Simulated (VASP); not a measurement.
Crystal: Ti3Ag.

```xyz
4
Lattice="4.0988 0.0000 0.0000 0.0000 4.0988 0.0000 0.0000 0.0000 4.0988" Properties=species:S:1:pos:R:3 pbc="T T T"
Ti    2.0494    2.0494    0.0000
Ti    2.0494    0.0000    2.0494
Ti    0.0000    2.0494    2.0494
Ag    0.0000    0.0000    0.0000
```

Base run:

```yaml
Program: VASP 6.6.1
Functional: r2SCAN
Potentials_or_basis: VASP PAW PBE potentials, release 64 (Ti_sv, Ag)
Cutoff: 550 eV
k_mesh: 5 × 5 × 5
Occupations: fermi-dirac, width 0.1 eV
Spin: no spin polarisation
```

Its results: band gap on the k mesh zero (an odd number of electrons rules out a gap without spin polarisation); pressure -1.3 GPa.

Problem. The run is repeated on the same cell with these changes: functional from r2SCAN to BLYP; cutoff from 550 eV to 500 eV. What comes out?

Solution. Band gap on the k mesh zero (an odd number of electrons rules out a gap without spin polarisation); pressure 3.8 GPa.

Caveats: the PAW data sets were made with another functional, which shifts forces and pressure a little; the cell stands under pressure (at least some runs).

Wall-clock times with 4 atoms in the input: BLYP single point, 50 s; r2SCAN single point, 2.9 min. They ran on one MPI rank of Intel Xeon (Emerald Rapids). Launch command: `mpirun -np 1 vasp_std > vasp.out`. The times give a sense of scale, and aren't a controlled comparison. The hosts were shared with other jobs, which can slow a run.
